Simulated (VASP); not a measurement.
Wanted: the native input for a VASP 6.6.1 run.

| Item | Value |
| --- | --- |
| Task | single point |
| Functional | PBE |
| Potentials or basis | VASP PAW PBE potentials, release 64 (Mn_pv, Al, B) |
| Cutoff | 500 eV |
| k mesh | 5 × 5 × 3 |
| Occupations | gaussian, width 0.2 eV |
| Spin | collinear spin, ferromagnetic start |
| Starting moments | [4.0, 0.0, 0.0, 0.0, 0.0, 0.0] μB |
| Dipole correction | no |
| Further INCAR settings | ALGO = Normal; EDIFF = 1e-06; NBANDS = 27 |

The structure of MnAl2B3 lies in POSCAR:

```
MnAl2B3
1.0
    3.1348990685      0.0000000000      0.0000000000
   -1.5674495342      2.7149022316      0.0000000000
    0.0000000000      0.0000000000      7.6592898508
Mn Al B
1 2 3
Direct
    0.3333333333      0.6666666667      0.0000000000
    0.3333333333      0.6666666667      0.6791267158
    0.3333333333      0.6666666667      0.3208732842
    0.6666666667      0.3333333333      0.8858615286
    0.6666666667      0.3333333333      0.1141384714
    0.0000000000      0.0000000000      0.5000000000
```

The cell was generated, and may not be a known phase.

These files were run (other wordings do the same):

INCAR

```
SYSTEM = MnAl2B3
PREC = Accurate ; ENCUT = 500
EDIFF = 1E-6 ; ISMEAR = 0
SIGMA = 0.2 ; LREAL = .False.
LASPH = .True. ; NELM = 200
ALGO = Normal ; ISIF = 2
LWAVE = .False. ; LCHARG = .False.
ISPIN = 2 ; MAGMOM = 4 0 0 0 0 0
LORBIT = 11 ; LMAXMIX = 4
GGA = PE ; NBANDS = 27
GGA_COMPAT = .False.
```

KPOINTS

```
regular mesh
0
Gamma
  5 5 3
  0 0 0
```

Potentials or basis: VASP PAW PBE potentials, release 64 (Mn_pv, Al, B).

Run with:

```sh
$ cat potpaw_PBE.64/Mn_pv/POTCAR potpaw_PBE.64/Al/POTCAR potpaw_PBE.64/B/POTCAR > POTCAR
$ mpirun -np 1 vasp_std > vasp.out
```

It gave:

```yaml
Pressure: 0.0 GPa
Largest_force: 0.082 eV/Å
Net_moment: 0.35 μB per cell
Site_moments: Mn +0.35; Al -0.00; B -0.01, +0.00 (each value once) μB
Valence_electrons_inside_the_program's_atomic_spheres: Mn 12.28; Al 0.77; B 1.91, 1.77 (each value once)
```

Caveat: the k points lie up to 0.46 Å⁻¹ apart.

It took 44 s on 1 thread of Intel(R) Xeon(R) Processor (Emerald Rapids), with other jobs on the host, peak memory 0.2 GiB.
